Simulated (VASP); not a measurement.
A run of VASP 6.6.1 is set up as follows.

File POSCAR:

```
BiTe
1.0
    2.3621400785      1.3637822102      3.4831565522
   -2.3621400785      1.3637822102      3.4831565522
    0.0000000000     -2.7275644204      3.4831565522
Bi Te
1 1
Direct
    0.5000000000      0.5000000000      0.5000000000
    0.0000000000      0.0000000000      0.0000000000
```

File INCAR.step1:

```
SYSTEM = BiTe
ALGO = Normal
EDIFF = 1E-4
ENCUT = 520
GGA = PE
ISMEAR = 0
LASPH = .TRUE.
LCHARG = .FALSE.
LREAL = .FALSE.
LWAVE = .TRUE.
NBANDS = 18
NELM = 100
PREC = Accurate
SIGMA = 0.15
```

INCAR.step2

```
SYSTEM = BiTe
ALGO = Normal
EDIFF = 1E-6
ENCUT = 520
ISIF = 2
ISMEAR = 0
ISTART = 1
LASPH = .TRUE.
LCHARG = .FALSE.
LMIXTAU = .TRUE.
LREAL = .FALSE.
LWAVE = .FALSE.
METAGGA = R2SCAN
NBANDS = 18
NELM = 100
PREC = Accurate
SIGMA = 0.15
```

The input KPOINTS:

```
k-points
0
G
  12 12 12
  0 0 0
```

Potentials or basis: VASP PAW PBE potentials, release 64 (Bi_d, Te).

Command:

```sh
$ cat potpaw_PBE.64/Bi_d/POTCAR potpaw_PBE.64/Te/POTCAR > POTCAR
$ cp INCAR.step1 INCAR
$ mpirun -np 1 vasp_std > vasp.out
$ cp INCAR.step2 INCAR
$ mpirun -np 1 vasp_std > vasp.out
```

(1) Estimate the band gap on the k mesh.

(2) Predict the pressure.

Results:

(1) zero (an odd number of electrons rules out a gap without spin polarisation).

(2) -0.1 GPa.

Caveat: the cell differs from its parent crystal (strain -0.025 along x and y, +0.050 along z); the PAW data sets were made with another functional, which shifts forces and pressure a little; spin-orbit coupling is left out, which moves the levels of the heavy elements; an odd number of electrons without spin polarisation forces a metal; a magnetic or distorted state may lie lower.

Timing: the r2SCAN single point behind this (2 atoms in its input) needed 18 min on one MPI rank of virtual AMD Turin. The host was shared with other jobs, which can slow a run.
